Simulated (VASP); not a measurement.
# As3Se (Pmm2) in VASP: single point with PBE

Aim: the single point of As3Se with PBE.

Program: VASP 6.6.1. These are calculated values, not measurements. Logs are shortened: lines on timing, memory, paths and dates and some standing lists are left out, and cuts for length are marked.

### Step 1. The cell of the first run

Symmetry: Pmm2, No. 25, orthorhombic system. The conventional cell has a = 3.806 Å, b = 5.561 Å, c = 4.108 Å, α = 90.00°, β = 90.00°, γ = 90.00°. As (site symmetry mm2) has 6 As at 2.52 to 3.11 Å within 3.3 Å. As (site symmetry mm2) has 4 As at 2.52 to 3.11 Å and 2 Se at 2.79 Å within 3.3 Å. Within 4.2 Å of As (site symmetry mm2) lie 14 As at 2.79 to 4.11 Å and 4 Se at 2.79 to 2.81 Å. Se (site symmetry mm2) has 14 As at 2.79 to 4.05 Å and 4 Se at 3.81 to 4.11 Å within 4.2 Å.

The cell was generated, and may not be a known phase.

### Step 2. Single point, PBE

INCAR reads:

```
  ALGO = Normal
  EDIFF = 1E-6
  ENCUT = 500
  GGA = PE
  GGA_COMPAT = False
  ISIF = 2
  ISMEAR = 0
  LASPH = True
  LCHARG = True
  LELF = True
  LREAL = False
  LVHAR = True
  LWAVE = False
  NBANDS = 18
  NELM = 120
  PREC = Accurate
  SIGMA = 0.1
```

KPOINTS reads:

```
k-points
0
Gamma
  4 4 4
```

POSCAR reads:

```
As3Se
1.0
    3.8057755868      0.0000000000      0.0000000000
    0.0000000000      5.5605806382      0.0000000000
    0.0000000000      0.0000000000      4.1077225365
As Se
3 1
Direct
    0.5000000000      0.5000000000      0.6214135878
    0.0000000000      0.5000000000      0.2191821275
    0.5000000000      0.0000000000      0.6711055278
    0.0000000000      0.0000000000      0.1682987768
```

Potentials or basis: VASP PAW PBE potentials, release 64 (As, Se).

The run is started by

```bash
> cat potpaw_PBE.64/As/POTCAR potpaw_PBE.64/Se/POTCAR > POTCAR
> mpirun -np 1 vasp_std > vasp.out
```

OUTCAR:

```text
EDIFF = 1E-6
   ENCUT = 500
   GGA = PE
   ISIF = 2
   ISMEAR = 0
   LASPH = True
   LREAL = False
   NELM = 120
   PREC = Accurate

 ion  position               nearest neighbor table
   1  0.500  0.500  0.621-   2 2.52   2 2.52   3 2.79   3 2.79
   2  0.000  0.500  0.219-   1 2.52   1 2.52   4 2.79   4 2.79
   3  0.500  0.000  0.671-   1 2.79   1 2.79   4 2.79   4 2.79   4 2.81   4 2.81
   4  0.000  0.000  0.168-   2 2.79   2 2.79   3 2.79   3 2.79   3 2.81   3 2.81

  LATTYP: Found a simple orthorhombic cell.
 ALAT       =     3.8057755868
 B/A-ratio  =     1.0793391367
 C/A-ratio  =     1.4610899963

  Lattice vectors:

 A1 = (  -3.8057755868,   0.0000000000,   0.0000000000)
 A2 = (   0.0000000000,   0.0000000000,   4.1077225365)
 A3 = (   0.0000000000,   5.5605806382,   0.0000000000)

Analysis of symmetry for initial positions (statically):
=====================================================================
 Subroutine PRICEL returns:
 Original cell was already a primitive cell.

 Routine SETGRP: Setting up the symmetry group for a
 simple orthorhombic supercell.

 Subroutine GETGRP returns: Found  4 space group operations
 (whereof  4 operations were pure point group operations)
 out of a pool of  8 trial point group operations.

The static configuration has the point symmetry C_2v.

Analysis of symmetry for dynamics (positions and initial velocities):
=====================================================================
 Subroutine PRICEL returns:
 Original cell was already a primitive cell.

 Routine SETGRP: Setting up the symmetry group for a
 simple orthorhombic supercell.

 Subroutine GETGRP returns: Found  4 space group operations
 (whereof  4 operations were pure point group operations)
 out of a pool of  8 trial point group operations.

The dynamic configuration has the point symmetry C_2v.

 Subroutine INISYM returns: Found  4 space group operations
 (whereof  4 operations are pure point group operations),
 and found     1 'primitive' translations

----------------------------------------------------------------------------------------

                                     Primitive cell

  volume of cell :      86.9289

  direct lattice vectors                    reciprocal lattice vectors
     3.805775587  0.000000000  0.000000000     0.262758530  0.000000000  0.000000000
     0.000000000  5.560580638  0.000000000     0.000000000  0.179837334  0.000000000
     0.000000000  0.000000000  4.107722536     0.000000000  0.000000000  0.243443901

  length of vectors
     3.805775587  5.560580638  4.107722536     0.262758530  0.179837334  0.243443901

  position of ions in fractional coordinates (direct lattice)
     0.500000000  0.500000000  0.621413588
     0.000000000  0.500000000  0.219182127
     0.500000000  0.000000000  0.671105528
     0.000000000  0.000000000  0.168298777

  ion indices of the primitive-cell ions
   primitive index   ion index
                 1           1
                 2           2
                 3           3
                 4           4

----------------------------------------------------------------------------------------

 KPOINTS: k-points

Automatic generation of k-mesh.
 Grid dimensions read from file:
 generate k-points for:    4    4    4

 Generating k-lattice:

  Cartesian coordinates                     Fractional coordinates (reciprocal lattice)
     0.065689633  0.000000000  0.000000000     0.250000000  0.000000000  0.000000000
     0.000000000  0.044959334  0.000000000     0.000000000  0.250000000  0.000000000
     0.000000000  0.000000000  0.060860975     0.000000000  0.000000000  0.250000000

  Length of vectors
     0.065689633  0.044959334  0.060860975

  Shift w.r.t. Gamma in fractional coordinates (k-lattice)
     0.000000000  0.000000000  0.000000000

 Subroutine IBZKPT returns following result:
 ===========================================

 Found     27 irreducible k-points:

 Following reciprocal coordinates:
            Coordinates               Weight
  0.000000  0.000000  0.000000      1.000000
  0.250000  0.000000  0.000000      2.000000
  0.500000  0.000000  0.000000      1.000000
  0.000000  0.250000  0.000000      2.000000
  0.250000  0.250000  0.000000      4.000000
  0.500000  0.250000  0.000000      2.000000
[... 16 lines left out ...]
  0.250000  0.250000  0.500000      4.000000
  0.500000  0.250000  0.500000      2.000000
 [... further k-points ...]
   k-points           NKPTS =     27   k-points in BZ     NKDIM =     27   number of bands    NBANDS=     18
   number of dos      NEDOS =    301   number of ions     NIONS =      4
   total plane-waves  NPLWV =  35280
   dimension x,y,z NGX =    28 NGY =   42 NGZ =   30
   dimension x,y,z NGXF=    56 NGYF=   84 NGZF=   60
   ions per type =               3   1
   NGX,Y,Z   is equivalent  to a cutoff of  12.23, 12.56, 12.14 a.u.
   NGXF,Y,Z  is equivalent  to a cutoff of  24.46, 25.11, 24.28 a.u.
 SYSTEM =  unknown system
   PREC   = accura    normal or accurate (medium, high low for compatibility)
   ISTART =      0    job   : 0-new  1-cont  2-samecut
   ICHARG =      2    charge: 1-file 2-atom 10-const
   ISPIN  =      1    spin polarized calculation?
   LNONCOLLINEAR =      F non collinear calculations
   LSORBIT =      F    spin-orbit coupling
   LASPH  =      T    aspherical Exc in radial PAW
   ENCUT  =  500.0 eV  36.75 Ry    6.06 a.u.   6.94 10.14  7.49*2*pi/ulx,y,z
   NELM   =    120;   NELMIN=  2; NELMDL= -5     # of ELM steps
   EDIFF  = 0.1E-05   stopping-criterion for ELM
   LREAL  =      F    real-space projection
[... 7 lines left out ...]
   TEBEG  =    0.0;   TEEND  =   0.0 temperature during run
   PSTRESS=    0.0 pullay stress
   NELECT =      21.0000    total number of electrons
   NUPDOWN=      -1.0000    fix difference up-down
   EMIN   =  10.00;   EMAX   =-10.00  energy-range for DOS
   EFERMI =   0.00;   METHOD = LEGACY
   ISMEAR =     0;   SIGMA  =   0.10  broadening in eV -4-tet -1-fermi 0-gaus
   EFERMI_NEDOS =   21; number of points for ismear=-14 and -15
   IALGO  =     38    algorithm
   IMIX   =      4    mixing-type and parameters
     AMIX     =   0.40;   BMIX     =  1.00
     AMIX_MAG =   1.60;   BMIX_MAG =  1.00
  volume/ion in A,a.u.               =      21.73       146.66
  Fermi-wavevector in a.u.,A,eV,Ry     =   1.019592  1.926750 14.144182  1.039568
  Thomas-Fermi vector in A             =   2.153114
   LORBIT       =      0    0 simple, 1 ext, 2 COOP (PROOUT), +10 PAW based schemes
   GGA     = PE    functional components
   LHFCALC =     F    Hartree Fock is set to
   AEXX    =    0.0000 exact exchange contribution
   IVDW    =     0    specifies the selected vdW correction
   LEPSILON=     F    determine dielectric tensor
   LRPA    =     F    only Hartree local field effects (RPA)
 non-spin polarized calculation
 Gauss-broadening in eV      SIGMA  =   0.10
  energy-cutoff  :      500.00
  volume of cell :       86.93
 maximum number of plane-waves:      2248
 NGX is ok and might be reduce to    28

 number of electron      21.0000001 magnetization

 Free energy of the ion-electron system (eV)
  ---------------------------------------------------
  ext. energy  EPLUGINS =         0.00000000
  ---------------------------------------------------
  free energy    TOTEN  =       -17.28912936 eV

  energy without entropy =      -17.27632835  energy(sigma->0) =      -17.28272885

 E-fermi :   5.1081     XC(G=0): -10.0054

 val. band max:        5.0759006525   @ k =   0.2500   0.5000   0.2500
 cond. band min:       5.1502612571   @ k =   0.5000   0.5000   0.5000
 fundamental gap:      0.0743606045
 Fermi energy:         5.1080742884

 k-point     1 :       0.0000    0.0000    0.0000
  band No.  band energies     occupation
      1     -10.1033      2.00000
      2      -7.4579      2.00000
      3      -4.4195      2.00000
      4      -1.5959      2.00000
      5      -1.2087      2.00000
      6       0.3949      2.00000
[... 10 lines left out ...]
     17      10.8487      0.00000
     18      11.4813      0.00000

 k-point     2 :       0.2500    0.0000    0.0000
  band No.  band energies     occupation
      1      -9.6243      2.00000
      2      -7.0330      2.00000
      3      -5.3709      2.00000
      4      -2.6674      2.00000
      5      -1.0916      2.00000
      6       0.9914      2.00000
[... 10 lines left out ...]
     17      10.5353      0.00000
     18      11.2715      0.00000

 k-point     3 :       0.5000    0.0000    0.0000
  band No.  band energies     occupation
      1      -8.7730      2.00000
      2      -7.2059      2.00000
      3      -5.4520      2.00000
      4      -4.4871      2.00000
      5       0.0150      2.00000
      6       0.6858      2.00000
[... 10 lines left out ...]
     17      11.6385      0.00000
     18      11.6949      0.00000

 k-point     4 :       0.0000    0.2500    0.0000
  band No.  band energies     occupation
      1      -9.8976      2.00000
      2      -7.9540      2.00000
      3      -4.2927      2.00000
      4      -1.9070      2.00000
      5      -0.4906      2.00000
      6       0.6349      2.00000
[... 375 lines left out ...]
      4      -4.5093      2.00000
      5       0.7724      2.00000
      6       1.9558      2.00000
[... 10 lines left out ...]
     17      12.7729      0.00000
     18      13.5561      0.00000

 k-point    23 :       0.2500    0.2500    0.5000
  band No.  band energies     occupation
      1      -8.5881      2.00000
      2      -7.1153      2.00000
      3      -5.7581      2.00000
      4      -4.3989      2.00000
      5      -0.2143      2.00000
      6       0.3989      2.00000
[... 10 lines left out ...]
     17      10.1464      0.00000
     18      10.8012      0.00000

 k-point    24 :       0.5000    0.2500    0.5000
  band No.  band energies     occupation
      1      -8.2643      2.00000
      2      -6.3484      2.00000
      3      -5.4225      2.00000
      4      -4.5466      2.00000
      5      -1.2135      2.00000
      6      -1.2036      2.00000
[... 10 lines left out ...]
     17      11.9511      0.00000
     18      11.9755      0.00000

 [... further k-points ...]

------------------------ aborting loop because EDIFF is reached ----------------------------------------

  FORCE on cell =-STRESS in cart. coord.  units (eV):
  Direction    XX          YY          ZZ          XY          YZ          ZX
  --------------------------------------------------------------------------------------
  -------------------------------------------------------------------------------------
  Total        0.8566818     -0.2534776     -0.0397735      0.0000000      0.0000000      0.0000000
  in kB       15.7894030     -4.6718154     -0.7330601      0.0000000      0.0000000      0.0000000
  external PRESSURE =       3.4615092 kB  Pullay stress =       0.0000000 kB

 VOLUME and BASIS-vectors are now :
 -----------------------------------------------------------------------------
  energy-cutoff  :      500.00
  volume of cell :       86.93
      direct lattice vectors                 reciprocal lattice vectors
     3.805775587  0.000000000  0.000000000     0.262758530  0.000000000  0.000000000
     0.000000000  5.560580638  0.000000000     0.000000000  0.179837334  0.000000000
     0.000000000  0.000000000  4.107722536     0.000000000  0.000000000  0.243443901

 POSITION                                       TOTAL-FORCE (eV/Angst)
 -----------------------------------------------------------------------------------
      1.90289      2.78029      2.55259         0.000000      0.000000     -0.080607
      0.00000      2.78029      0.90034         0.000000      0.000000      0.050486
      1.90289      0.00000      2.75672         0.000000      0.000000     -0.038098
      0.00000      0.00000      0.69132         0.000000      0.000000      0.068219
 -----------------------------------------------------------------------------------
    total drift:                                0.000000     -0.000000      0.000033

  FREE ENERGIE OF THE ION-ELECTRON SYSTEM (eV)
  ---------------------------------------------------
  free  energy   TOTEN  =       -17.2891293561 eV

  energy  without entropy=      -17.2763283513  energy(sigma->0) =      -17.28272885
```

Run time: 38 s. Hardware: 1 thread of Intel Xeon 8481C, shared host; peak memory 0.19 GiB.

Results:

```yaml
Free_energy: -17.2891 eV
Pressure: 0.3 GPa
Largest_force: 0.081 eV/Å
Band_gap_on_the_k_mesh: zero (an odd number of electrons rules out a gap without spin polarisation)
```

Forces on the atoms (eV/Å):
```
As   0.000  0.000 -0.081
As   0.000  0.000  0.050
As   0.000  0.000 -0.038
Se   0.000  0.000  0.068
```

Stress tensor (GPa, compression positive):
```
 1.58  0.00  0.00
 0.00 -0.47  0.00
 0.00  0.00 -0.07
```

Levels at points of the mesh, in eV from the Fermi level:
| k point | band 7 | band 8 | band 9 | band 10 | band 11 | band 12 | band 13 | band 14 |
| --- | --- | --- | --- | --- | --- | --- | --- | --- |
| (0.00, 0.00, 0.00) | -4.07 | -2.39 | -2.28 | -2.08 | 1.84 | 2.67 | 2.87 | 3.45 |
| (0.50, 0.00, 0.00) | -2.85 | -2.62 | -2.07 | -1.65 | -0.47 | -0.22 | 1.58 | 1.58 |
| (0.00, 0.50, 0.00) | -3.39 | -3.07 | -2.50 | -2.46 | 1.50 | 2.19 | 2.31 | 3.20 |
| (0.50, 0.50, 0.00) | -2.07 | -1.90 | -1.22 | -1.13 | -1.09 | -0.67 | -0.13 | -0.10 |
| (0.00, 0.00, 0.50) | -2.68 | -1.65 | -1.60 | -1.15 | -0.08 | 1.01 | 1.39 | 1.95 |
| (0.50, 0.00, 0.50) | -4.74 | -4.17 | -4.15 | -4.00 | 2.38 | 2.58 | 4.46 | 4.68 |
| (0.00, 0.50, 0.50) | -1.92 | -1.62 | -1.28 | -0.63 | -0.47 | -0.40 | -0.15 | 0.45 |
| (0.50, 0.50, 0.50) | -5.31 | -5.26 | -1.35 | -0.34 | 0.04 | 0.17 | 4.58 | 4.90 |

Caveat: the k points lie up to 0.41 Å⁻¹ apart, too coarse for converged energies and pressures of a metal; an odd number of electrons without spin polarisation forces a metal; a magnetic or distorted state may lie lower.

The gap in the log of VASP goes by the Fermi energy; the results here count the filled bands.